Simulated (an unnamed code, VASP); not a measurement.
Two plane-wave programs on BaTe

```xyz
4
Lattice="5.9738 0.0000 0.0000 -2.9869 5.1735 0.0000 0.0000 0.0000 7.0022" Properties=species:S:1:pos:R:3 pbc="T T T"
Ba    0.0000    3.4490    1.7505
Ba    2.9869    1.7245    5.2516
Te    2.9869    1.7245    1.7505
Te    0.0000    3.4490    5.2516
```

Alike in both runs: task single point; functional PBE; k mesh 6 × 6 × 4; no spin polarisation.

|  | VASP | unnamed code |
| --- | --- | --- |
| version | VASP 6.6.1 | unnamed code |
| potentials or method | VASP PAW PBE potentials, release 64 (Ba_sv, Te) | plane waves, PAW |
| plane-wave cutoff (eV) | 520 | 420 |
| occupations | gaussian, width 0.01 eV | fixed |
| valence electrons in the cell | 32 | 52 |

The unnamed code gave:

| Quantity | Value |
| --- | --- |
| gap on the k mesh at the Fermi level (eV) | 1.96 |
| pressure (GPa) | 0.0 |
| traceless stress, the component that is largest in VASP (GPa) | 0.00 |

Question: Which values does VASP return?

Answer: gap on the k mesh at the Fermi level (eV): 1.89; pressure (GPa): 0.2; traceless stress, the component that is largest in VASP (GPa): 0.05.

VASP's potentials hold 32 valence electrons a cell and the unnamed code's 52, so a difference there can come from the potentials and not from the codes.

Spin-orbit coupling is off throughout.

How long it took:

|  | VASP | unnamed code |
| --- | --- | --- |
| wall time | not given | 5.5 s |
| run on | 1 core | 2 threads |
| processor | Intel Xeon Platinum 8259CL (Skylake/Cascade Lake) | Arm Neoverse V1 |
| launch command | `mpirun -np 1 vasp_std > vasp.out` | `dft run input.yaml --threads 2 --pin off --max-ram 2764MiB --backend cpu --events-out ev --progress --plain --runs-dir out` |

Each time is that of a single run on a host shared with other jobs, which can slow it. A run may also have computed things that aren't shown. The unnamed code was a development build. These times show the scale of the cost.
